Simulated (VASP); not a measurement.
The system is ZrSi2.

```
Zr Si
1.0
     3.76087    0.00000    0.00000
     1.88044   -7.38526    0.00000
     0.00000    0.00000   -3.71032
Zr Si
2 4
Direct
  0.10600 0.78800 0.75000
  0.89400 0.21200 0.25000
  0.75000 0.50000 0.75000
  0.25000 0.50000 0.25000
  0.35500 0.29000 0.75000
  0.64500 0.71000 0.25000
```

Base run:

```yaml
Program: VASP 6.6.1
Functional: PBE
Potentials_or_basis: VASP PAW PBE potentials, release 64 (Zr_sv, Si)
Cutoff: 500 eV
k_mesh: 5 × 5 × 5
Occupations: methfessel-paxton, width 0.1483 eV
Spin: no spin polarisation
```

Its results: band gap on the k mesh zero (bands 20 and 21 overlap by 1.09 eV); pressure 7.3 GPa; largest force 2.421 eV/Å.

Q: The run is repeated on the same cell with these changes: hubbard terms from none to Zr d U = 1.0 eV. What comes out?

A: Band gap on the k mesh zero (bands 20 and 21 overlap by 1.05 eV); pressure 8.6 GPa; largest force 2.391 eV/Å.

Caveats: forces of over 1 eV/Å act on the atoms, so gaps and moduli don't describe the material at rest; the stress differs along the axes, from 2 to 10 GPa (at least some runs); the stress differs along the axes, from 3 to 11 GPa (at least some runs); U without spin polarisation on a metal has little footing (at least some runs); the U is typed as a test and isn't derived for this compound (at least some runs).

Wall times with 6 atoms in the input: PBE single point, 95 s; PBE+U single point, 1.7 min. They ran on one MPI rank of Intel Xeon (Emerald Rapids). Launch command: `mpirun -np 1 vasp_std > vasp.out`. Each time covers all that its run computed. The hosts were shared with other jobs.
